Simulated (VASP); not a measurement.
Set up this calculation in VASP 6.6.1, as the native input.

```yaml
Task: single point
Functional: PBE
Potentials_or_basis: VASP PAW PBE potentials, release 64 (Mg, O)
Cutoff: 600 eV
k_mesh: 12 × 12 × 2
Occupations: fermi-dirac, width 0.02 eV
Spin: no spin polarisation
Dipole_correction: no
Further_INCAR_settings: ALGO = Normal; EDIFF = 1e-06; NBANDS = 66
```

The structure of MgO lies in POSCAR:

```
MgO
1.0
    2.9997077760      0.0000000000      0.0000000000
   -1.4998538880      2.5978231379      0.0000000000
    0.0000000000      0.0000000000     29.7995880459
Mg O
12 12
Direct
    0.3333333333      0.6666666667      0.8350391155
    0.6666666667      0.3333333333      0.1649608845
    0.6666666667      0.3333333333      0.3350391155
    0.3333333333      0.6666666667      0.6649608845
    0.3333333333      0.6666666667      0.4175158451
    0.6666666667      0.3333333333      0.5824841549
    0.6666666667      0.3333333333      0.9175158451
    0.3333333333      0.6666666667      0.0824841549
    0.0000000000      0.0000000000      0.2500000000
    0.0000000000      0.0000000000      0.7500000000
    0.0000000000      0.0000000000      0.0000000000
    0.0000000000      0.0000000000      0.5000000000
    0.3333333333      0.6666666667      0.9587586989
    0.6666666667      0.3333333333      0.0412413011
    0.6666666667      0.3333333333      0.4587586989
    0.3333333333      0.6666666667      0.5412413011
    0.3333333333      0.6666666667      0.2060760239
    0.6666666667      0.3333333333      0.7939239761
    0.6666666667      0.3333333333      0.7060760239
    0.3333333333      0.6666666667      0.2939239761
    0.0000000000      0.0000000000      0.1237205053
    0.0000000000      0.0000000000      0.8762794947
    0.0000000000      0.0000000000      0.6237205053
    0.0000000000      0.0000000000      0.3762794947
```

The input as run:

INCAR

```
SYSTEM = MgO
  ALGO = Normal
  EDIFF = 1E-6
  ENCUT = 600
  GGA = PE
  GGA_COMPAT = .False.
  ISIF = 2
  ISMEAR = -1
  LASPH = .True.
  LCHARG = .False.
  LREAL = .False.
  LWAVE = .False.
  NBANDS = 66
  NELM = 120
  PREC = Accurate
  SIGMA = 0.02
```

KPOINTS

```
k-points
0
Gamma
  12 12 2
  0 0 0
```

Potentials or basis: VASP PAW PBE potentials, release 64 (Mg, O).

Command:

```sh
$ cat potpaw_PBE.64/Mg/POTCAR potpaw_PBE.64/O/POTCAR > POTCAR
$ mpirun -np 1 vasp_std > vasp.out
```

It gave:

```json
{"Pressure": "-0.9 GPa", "Band gap on the k mesh": "4.03 eV"}
```

It took 23 min on 1 thread of Oxide Virtual Turin-like Processor (shared host), peak memory 0.63 GiB.
